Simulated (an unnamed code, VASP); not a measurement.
# Al2O3 in VASP and in the unnamed code

```
CELL_PARAMETERS angstrom
2.84576 -0.00591 -0.00090
-1.42799 2.47000 0.00079
-0.00293 0.00126 9.25417
ATOMIC_POSITIONS crystal
Al 0.01765 0.02307 0.14741
Al 0.00172 0.99538 0.85194
O 0.34908 0.68787 0.21815
O 0.66901 0.34150 0.99959
O 0.33407 0.66258 0.78109
```

Alike in both runs: task single point; functional LDA; k mesh 3 × 3 × 1; no spin polarisation.

|  | VASP | unnamed code |
| --- | --- | --- |
| version | VASP 6.6.1 | unnamed code |
| potentials or method | VASP PAW LDA potentials, release 64 (Al, O), cutoff 520 eV | plane waves, PAW |
| occupations | gaussian, width 0.01 eV | fixed |
| valence electrons in the cell | 24 | 24 |

The unnamed code gave:

```
pressure (GPa)                                                : 0.0
traceless stress, the component that is largest in VASP (GPa) : 0.41
rms of the force components (eV/Å)                            : 0.023
```

Problem. Estimate VASP's values.

Solution. Pressure (GPa): 0.7; traceless stress, the component that is largest in VASP (GPa): -0.18; rms of the force components (eV/Å): 0.036.

LDA's correlation is that of Perdew and Zunger in VASP and of Perdew and Wang (1992) in the unnamed code. Atom by atom the forces differ by 0.014 eV/Å (rms over components). The unnamed code's warnings: stress scf threshold loose.

The k mesh is coarse, so the values compare programs but aren't converged.
